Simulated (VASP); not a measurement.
Set up this calculation in VASP 6.6.1, as the native input.

```
Task                               : single point
Functional                         : HSE06
Potentials or basis                : VASP PAW PBE potentials, release 64 (Zn, S)
Cutoff                             : 400 eV
k mesh                             : 4 × 4 × 2
Occupations                        : fermi-dirac, width 0.05 eV
Spin                               : no spin polarisation
Dipole correction                  : no
Grid for exact exchange (PRECFOCK) : Normal
Further INCAR settings             : ALGO = Normal; EDIFF = 1e-06; NBANDS = 26
Share of exact exchange            : 0.25
Screening parameter                : 0.2079 1/Å
```

The system is ZnS.

```
Zn S
1.0
     2.67813    2.67813    0.00000
    -2.67813    2.67813    0.00000
     0.00000    0.00000    5.35627
Zn S
2 2
Direct
  0.00000 0.00000 0.00000
  0.50000 0.50000 0.50000
  0.50000 0.00000 0.25000
  0.00000 0.50000 0.75000
```

The input as run:

POSCAR

```
ZnS
1.0
    2.6781340000      2.6781340000      0.0000000000
   -2.6781340000      2.6781340000      0.0000000000
    0.0000000000      0.0000000000      5.3562680000
Zn S
2 2
Direct
    0.0000000000      0.0000000000      0.0000000000
    0.5000000000      0.5000000000      0.5000000000
    0.5000000000      0.0000000000      0.2500000000
    0.0000000000      0.5000000000      0.7500000000
```

INCAR.step1

```
ALGO = Normal ; EDIFF = 1E-5
ENCUT = 400 ; GGA = PE
GGA_COMPAT = F ; ISIF = 2
ISMEAR = -1 ; LASPH = T
LCHARG = F ; LREAL = F
LWAVE = T ; NBANDS = 26
NELM = 120 ; PREC = Accurate
SIGMA = 0.05
```

INCAR.step2

```
ALGO = Normal ; EDIFF = 1E-6
ENCUT = 400 ; GGA = PE
GGA_COMPAT = F ; HFSCREEN = 0.2079
ISIF = 2 ; ISMEAR = -1
ISTART = 1 ; LASPH = T
LCHARG = F ; LHFCALC = T
LREAL = F ; LWAVE = F
NBANDS = 26 ; NELM = 120
PREC = Accurate ; PRECFOCK = Normal
SIGMA = 0.05
```

KPOINTS

```
k-points
0
Gamma
  4 4 2
```

Potentials or basis: VASP PAW PBE potentials, release 64 (Zn, S).

Run with:

```bash
$ cat potpaw_PBE.64/Zn/POTCAR potpaw_PBE.64/S/POTCAR > POTCAR
$ cp INCAR.step1 INCAR
$ mpirun -np 1 vasp_std > vasp.out
$ cp INCAR.step2 INCAR
$ mpirun -np 1 vasp_std > vasp.out
```

It gave:

* Pressure: 2.9 GPa
* Band gap on the k mesh: 3.46 eV

Caveat: the k points lie up to 0.59 Å⁻¹ apart; the PAW data sets were made with another functional, which shifts forces and pressure a little.

Wall time 39 min on 1 thread of AMD EPYC 7R13, with other jobs on the host, peak memory 0.25 GiB.
